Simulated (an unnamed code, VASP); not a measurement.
One calculation of HfS2, two programs

```xyz
3
Lattice="3.7762 0.0000 0.0000 -1.8881 3.2703 0.0000 0.0000 0.0000 6.1150" Properties=species:S:1:pos:R:3 pbc="T T T"
Hf    0.0000    0.0000    0.0000
S     1.8881    1.0901    4.7376
S     0.0000    2.1802    1.3774
```

Change from the starting cell: hydrostatic strain +4.0%.

Alike in both runs: task single point; functional HSE06; k mesh 6 × 6 × 4; no spin polarisation.

|  | VASP | unnamed code |
| --- | --- | --- |
| version | VASP 6.6.1 | unnamed code |
| potentials or method | VASP PAW PBE potentials, release 64 (Hf_pv, S) | plane waves, PAW |
| plane-wave cutoff (eV) | 400 | 420 |
| occupations | gaussian, width 0.01 eV | fixed |
| valence electrons in the cell | 22 | 38 |

The unnamed code gave:

* gap on the k mesh at the Fermi level (eV): 2.30
* pressure (GPa): -3.3
* traceless stress, the component that is largest in VASP (GPa): 3.44
* rms of the force components (eV/Å): 0.031

Problem. Estimate VASP's values.

Solution. gap on the k mesh at the Fermi level (eV): 2.27; pressure (GPa): -4.5; traceless stress, the component that is largest in VASP (GPa): 3.75; rms of the force components (eV/Å): 0.092.

Atom by atom the forces differ by 0.060 eV/Å (rms over components). VASP's potentials hold 22 valence electrons a cell and the unnamed code's 38, so a difference there can come from the potentials and not from the codes. The unnamed code's warnings: stress exchange threshold loose, stress scf threshold loose.

Neither program's run includes spin-orbit coupling.

Cost of the runs:

|  | VASP | unnamed code |
| --- | --- | --- |
| wall time | not given | 78 s |
| run on | 1 core | 4 threads |
| processor | Intel Xeon Platinum 8488C (Sapphire Rapids) | Arm Neoverse V1 |
| launch command | `mpirun -np 1 vasp_std > vasp.out` | `dft run input.yaml --threads 4 --pin off --max-ram 5529MiB --backend cpu --events-out ev --progress --plain --runs-dir out` |

Each time is that of a single run on a host shared with other jobs, which can slow it. A run may also have computed things that aren't shown. The unnamed code was a development build. These times show the scale of the cost.
